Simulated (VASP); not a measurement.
The system is LaH.

```xyz
2
Lattice="3.4858 0.0000 0.0000 0.0000 3.4858 0.0000 0.0000 0.0000 3.4391" Properties=species:S:1:pos:R:3 pbc="T T T"
La    0.0000    0.0000    0.0000
H     1.7429    1.7429    1.7196
```

The cell was generated, and may not be a known phase.

| Property | Result |
| --- | --- |
| Program | VASP 6.6.1 |
| Task | relaxation of cell and atoms |
| Functional | PBE |
| Potentials or basis | VASP PAW PBE potentials, release 64 (La, H) |
| Cutoff | 500 eV |
| k mesh | 6 × 6 × 6 |
| Occupations | gaussian, width 0.2 eV |
| Spin | no spin polarisation |

At the start: pressure -5.3 GPa; volume 20.89 Å³/atom.

Task: How do energy, volume and symmetry change on relaxing?

Result: Over 3 steps the energy falls by 70.4 meV/atom and the volume is 17.33 Å³/atom (-17.0 %); space group Pm-3m (No. 221, to 0.1 Å) before and after.

Step by step:
```tsv
step	energy change (eV)	largest force (eV/Å)	pressure (GPa)	volume (Å³)
1	0.0000	0.0000	-5.29	41.79
2	-0.1072	0.0000	-3.05	37.76
3	-0.1408	0.0000	-0.11	34.66
```

Final structure:
```yaml
crystal:
  lattice:
    - [3.26495, 0.00000, 0.00000]
    - [0.00000, 3.26495, 0.00000]
    - [0.00000, 0.00000, 3.25173]
  atoms:
    - { symbol: La, position: [0.00000, 0.00000, 0.00000] }
    - { symbol: H, position: [0.50000, 0.50000, 0.50000] }
```

Caveat: the volume moved by over 15 % at a fixed basis, so the end points are rough.

Timing: the PBE cell relaxation behind this (2 atoms in its input) took 72 s of wall time on one MPI rank of Intel Xeon (Emerald Rapids). Command: `mpirun -np 1 vasp_std > vasp.out`. The host was shared with other jobs.
